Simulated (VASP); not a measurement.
# Ge (Fd-3m) in VASP: a series of runs

Ge is run at these levels: LDA; tasks: single point.

Everything below comes from runs of VASP 6.6.1. Logs are shortened: lines on timing, memory, paths and dates and some standing lists are left out, and cuts for length are marked.

### Step 1. The cell of the first run

It takes space group Fd-3m (No. 227, cubic). The conventional cell has a = 5.630 Å, b = 5.630 Å, c = 5.630 Å, α = 90.00°, β = 90.00°, γ = 90.00°. Within 3.2 Å of Ge (site symmetry -43m) lie 4 Ge at 2.44 Å.

### Step 2. Single point, LDA

INCAR

```
SYSTEM = Ge
PREC = Accurate
ENCUT = 500
EDIFF = 1E-6
ISMEAR = 1
SIGMA = 0.6
LREAL = .False.
LASPH = .True.
NELM = 120
ALGO = Normal
ISIF = 2
LWAVE = .False.
LCHARG = .True.
GGA = CA
LELF = .True.
LVHAR = .True.
NBANDS = 21
GGA_COMPAT = .False.
```

KPOINTS

```
regular mesh
0
Gamma
  10 10 10
  0 0 0
```

POSCAR

```
Ge
1.0
    0.0000000000      2.8147752533      2.8147752533
    2.8147752533      0.0000000000      2.8147752533
    2.8147752533      2.8147752533      0.0000000000
Ge
2
Direct
    0.5000000000      0.5000000000      0.5000000000
    0.7500000000      0.7500000000      0.7500000000
```

Potentials or basis: VASP PAW LDA potentials, release 64 (Ge_d).

Launch:

```bash
$ cat potpaw_LDA.64/Ge_d/POTCAR > POTCAR
$ mpirun -np 1 vasp_std > vasp.out
```

OUTCAR:

```text
SYSTEM = Ge
   PREC = Accurate
   ENCUT = 500
   EDIFF = 1E-6
   ISMEAR = 1
   LREAL = .False.
   LASPH = .True.
   NELM = 120
   ISIF = 2
   GGA = CA

 ion  position               nearest neighbor table
   1  0.500  0.500  0.500-   2 2.44   2 2.44   2 2.44   2 2.44
   2  0.750  0.750  0.750-   1 2.44   1 2.44   1 2.44   1 2.44

  LATTYP: Found a face centered cubic cell.
 ALAT       =     5.6295505066

  Lattice vectors:

 A1 = (   0.0000000000,   2.8147752533,   2.8147752533)
 A2 = (   2.8147752533,   0.0000000000,   2.8147752533)
 A3 = (   2.8147752533,   2.8147752533,   0.0000000000)

Analysis of symmetry for initial positions (statically):
=====================================================================
 Subroutine PRICEL returns:
 Original cell was already a primitive cell.

 Routine SETGRP: Setting up the symmetry group for a
 face centered cubic supercell.

 Subroutine GETGRP returns: Found 48 space group operations
 (whereof 24 operations were pure point group operations)
 out of a pool of 48 trial point group operations.

The static configuration has the point symmetry T_d .
 The point group associated with its full space group is O_h .

Analysis of symmetry for dynamics (positions and initial velocities):
=====================================================================
 Subroutine PRICEL returns:
 Original cell was already a primitive cell.

 Routine SETGRP: Setting up the symmetry group for a
 face centered cubic supercell.

 Subroutine GETGRP returns: Found 48 space group operations
 (whereof 24 operations were pure point group operations)
 out of a pool of 48 trial point group operations.

The dynamic configuration has the point symmetry T_d .
 The point group associated with its full space group is O_h .

 Subroutine INISYM returns: Found 48 space group operations
 (whereof 24 operations are pure point group operations),
 and found     1 'primitive' translations

----------------------------------------------------------------------------------------

                                     Primitive cell

  volume of cell :      44.6027

  direct lattice vectors                    reciprocal lattice vectors
     0.000000000  2.814775253  2.814775253    -0.177634076  0.177634076  0.177634076
     2.814775253  0.000000000  2.814775253     0.177634076 -0.177634076  0.177634076
     2.814775253  2.814775253  0.000000000     0.177634076  0.177634076 -0.177634076

  length of vectors
[... 72 lines left out ...]
 SYSTEM =  Ge
   PREC   = accura    normal or accurate (medium, high low for compatibility)
   ISTART =      0    job   : 0-new  1-cont  2-samecut
   ICHARG =      2    charge: 1-file 2-atom 10-const
   ISPIN  =      1    spin polarized calculation?
   LNONCOLLINEAR =      F non collinear calculations
   LSORBIT =      F    spin-orbit coupling
   LASPH  =      T    aspherical Exc in radial PAW
   ENCUT  =  500.0 eV  36.75 Ry    6.06 a.u.   7.26  7.26  7.26*2*pi/ulx,y,z
   NELM   =    120;   NELMIN=  2; NELMDL= -5     # of ELM steps
   EDIFF  = 0.1E-05   stopping-criterion for ELM
   LREAL  =      F    real-space projection
[... 7 lines left out ...]
   TEBEG  =    0.0;   TEEND  =   0.0 temperature during run
   PSTRESS=    0.0 pullay stress
   NELECT =      28.0000    total number of electrons
   NUPDOWN=      -1.0000    fix difference up-down
   EMIN   =  10.00;   EMAX   =-10.00  energy-range for DOS
   EFERMI =   0.00;   METHOD = LEGACY
   ISMEAR =     1;   SIGMA  =   0.60  broadening in eV -4-tet -1-fermi 0-gaus
   EFERMI_NEDOS =   21; number of points for ismear=-14 and -15
   IALGO  =     38    algorithm
   IMIX   =      4    mixing-type and parameters
     AMIX     =   0.40;   BMIX     =  1.00
     AMIX_MAG =   1.60;   BMIX_MAG =  1.00
  volume/ion in A,a.u.               =      22.30       150.50
  Fermi-wavevector in a.u.,A,eV,Ry     =   1.401760  2.648943 26.734526  1.964932
  Thomas-Fermi vector in A             =   2.524590
   LORBIT       =      0    0 simple, 1 ext, 2 COOP (PROOUT), +10 PAW based schemes
   GGA     = CA    functional components
   LHFCALC =     F    Hartree Fock is set to
   AEXX    =    0.0000 exact exchange contribution
   IVDW    =     0    specifies the selected vdW correction
   LEPSILON=     F    determine dielectric tensor
   LRPA    =     F    only Hartree local field effects (RPA)
 non-spin polarized calculation
 Methfessel and Paxton  Order N= 1 SIGMA  =   0.60
  energy-cutoff  :      500.00
  volume of cell :       44.60
 maximum number of plane-waves:      1158
 NGX is ok and might be reduce to    30

 number of electron      28.0000032 magnetization

 Free energy of the ion-electron system (eV)
  ---------------------------------------------------
  ext. energy  EPLUGINS =         0.00000000
  ---------------------------------------------------
  free energy    TOTEN  =       -10.38461231 eV

  energy without entropy =      -10.40081517  energy(sigma->0) =      -10.39001326

 E-fermi :   4.9644     XC(G=0): -10.3587

 val. band max:        4.8722529940   @ k =   0.0000   0.0000   0.0000
 cond. band min:       4.9841426139   @ k =   0.5000   0.0000   0.0000
 fundamental gap:      0.1118896199
 Fermi energy:         4.9644295166

 k-point     1 :       0.0000    0.0000    0.0000
  band No.  band energies     occupation
      1     -20.0879      2.00000
      2     -20.0879      2.00000
      3     -20.0879      2.00000
      4     -20.0499      2.00000
      5     -20.0499      2.00000
      6     -19.8310      2.00000
[... 565 lines left out ...]
     20      16.4710     -0.00000
     21      16.7426     -0.00000

 [... further k-points ...]

------------------------ aborting loop because EDIFF is reached ----------------------------------------

  FORCE on cell =-STRESS in cart. coord.  units (eV):
  Direction    XX          YY          ZZ          XY          YZ          ZX
  --------------------------------------------------------------------------------------
  -------------------------------------------------------------------------------------
  Total       -0.0191318     -0.0191318     -0.0191318     -0.0000000      0.0000000     -0.0000000
  in kB       -0.6872364     -0.6872364     -0.6872364     -0.0000000      0.0000000     -0.0000000
  external PRESSURE =      -0.6872364 kB  Pullay stress =       0.0000000 kB

 VOLUME and BASIS-vectors are now :
 -----------------------------------------------------------------------------
  energy-cutoff  :      500.00
  volume of cell :       44.60
      direct lattice vectors                 reciprocal lattice vectors
     0.000000000  2.814775253  2.814775253    -0.177634076  0.177634076  0.177634076
     2.814775253  0.000000000  2.814775253     0.177634076 -0.177634076  0.177634076
     2.814775253  2.814775253  0.000000000     0.177634076  0.177634076 -0.177634076

 POSITION                                       TOTAL-FORCE (eV/Angst)
 -----------------------------------------------------------------------------------
      2.81478      2.81478      2.81478        -0.000000     -0.000000     -0.000000
      4.22216      4.22216      4.22216         0.000000      0.000000      0.000000
 -----------------------------------------------------------------------------------
    total drift:                                0.000000     -0.000000     -0.000000

  FREE ENERGIE OF THE ION-ELECTRON SYSTEM (eV)
  ---------------------------------------------------
  free  energy   TOTEN  =       -10.3846123065 eV

  energy  without entropy=      -10.4008151660  energy(sigma->0) =      -10.39001326
```

It took 58 s on 1 thread of Intel Xeon 8481C, shared host; peak memory 0.16 GiB.

What came out:

- Free energy: -10.3846 eV
- Pressure: -0.1 GPa
- Band gap on the k mesh: zero (filled and empty bands touch)

Caveat: so wide a smearing shifts energies and pressures; semilocal functionals underestimate gaps, and a narrow one can read as zero.

### Step 3. Single point, LDA

INCAR

```
ALGO = Normal
EDIFF = 1E-6
ENCUT = 500
GGA = CA
GGA_COMPAT = False
ISIF = 2
ISMEAR = 1
LASPH = True
LCHARG = False
LREAL = False
LWAVE = False
NBANDS = 21
NELM = 120
PREC = Accurate
SIGMA = 0.1
```

KPOINTS

```
k-points
0
Gamma
  10 10 10
```

POSCAR is that of step 2.

Potentials or basis: VASP PAW LDA potentials, release 64 (Ge_d).

Launch:

```bash
$ cat potpaw_LDA.64/Ge_d/POTCAR > POTCAR
$ mpirun -np 1 vasp_std > vasp.out
```

Wall time 42 s (1 thread of Intel Xeon 8481C, shared host); peak memory 0.16 GiB.

The run converged. Its results:

- Free energy: -10.3883 eV
- Pressure: -0.1 GPa
- Band gap on the k mesh: zero (filled and empty bands touch)

Levels at points of the mesh, in eV from the Fermi level:
```tsv
k point	band 11	band 12	band 13	band 14	band 15	band 16	band 17	band 18
(0.00, 0.00, 0.00)	-12.95	-0.04	-0.03	-0.03	-0.03	2.50	2.50	2.50
(0.50, 0.00, 0.00)	-10.83	-7.74	-1.46	-1.46	0.08	3.69	3.69	6.94
(0.50, 0.50, 0.00)	-9.01	-9.01	-3.16	-3.16	0.61	0.61	9.50	9.50
```

Caveat: semilocal functionals underestimate gaps, and a narrow one can read as zero.

### Step 4. Single point, LDA

INCAR

```
SYSTEM = Ge
  PREC = Accurate
  ENCUT = 500
  EDIFF = 1E-6
  ISMEAR = 1
  SIGMA = 0.01
  LREAL = .False.
  LASPH = .True.
  NELM = 120
  ALGO = Normal
  ISIF = 2
  LWAVE = .False.
  LCHARG = .False.
  NBANDS = 21
  GGA_COMPAT = .False.
```

KPOINTS

```
regular mesh
0
Gamma
  10 10 10
  0 0 0
```

POSCAR is that of step 3.

Launch:

```bash
$ cat potpaw_LDA.64/Ge_d/POTCAR > POTCAR
$ mpirun -np 1 vasp_std > vasp.out
```

Wall time 24 s (1 thread of Intel Xeon 8481C, shared host); peak memory 0.16 GiB.

The run converged. Its results:

* Free energy: -10.3883 eV
* Pressure: -0.1 GPa
* Band gap on the k mesh: zero (filled and empty bands touch)

Levels at points of the mesh, in eV from the Fermi level:
| k point | band 12 | band 13 | band 14 | band 15 | band 16 | band 17 |
| --- | --- | --- | --- | --- | --- | --- |
| (0.00, 0.00, 0.00) | -0.01 | 0.00 | 0.00 | 0.00 | 2.53 | 2.53 |
| (0.50, 0.00, 0.00) | -7.71 | -1.43 | -1.43 | 0.11 | 3.73 | 3.73 |
| (0.50, 0.50, 0.00) | -8.98 | -3.13 | -3.13 | 0.65 | 0.65 | 9.53 |

Caveat: semilocal functionals underestimate gaps, and a narrow one can read as zero.

### Step 5. The runs side by side

| smearing | gap on the mesh (eV) | pressure (GPa) |
| --- | --- | --- |
| methfessel-paxton 0.6 eV | none | -0.1 |
| methfessel-paxton 0.1 eV | none | -0.1 |
| methfessel-paxton 0.01 eV | none | -0.1 |

Alike in all rows: task single point; level LDA; potentials or basis VASP PAW LDA potentials, release 64 (Ge_d); no spin polarisation; cell as given; k mesh 10 × 10 × 10; cutoff (eV) 500.

Caveats: semilocal functionals underestimate gaps, and a narrow one can read as zero; so wide a smearing shifts energies and pressures (at least some runs).

Total energies depend on the potentials used, so only differences within one code and one set of settings carry meaning.

The gap in the log of VASP goes by the Fermi energy; the results here count the filled bands.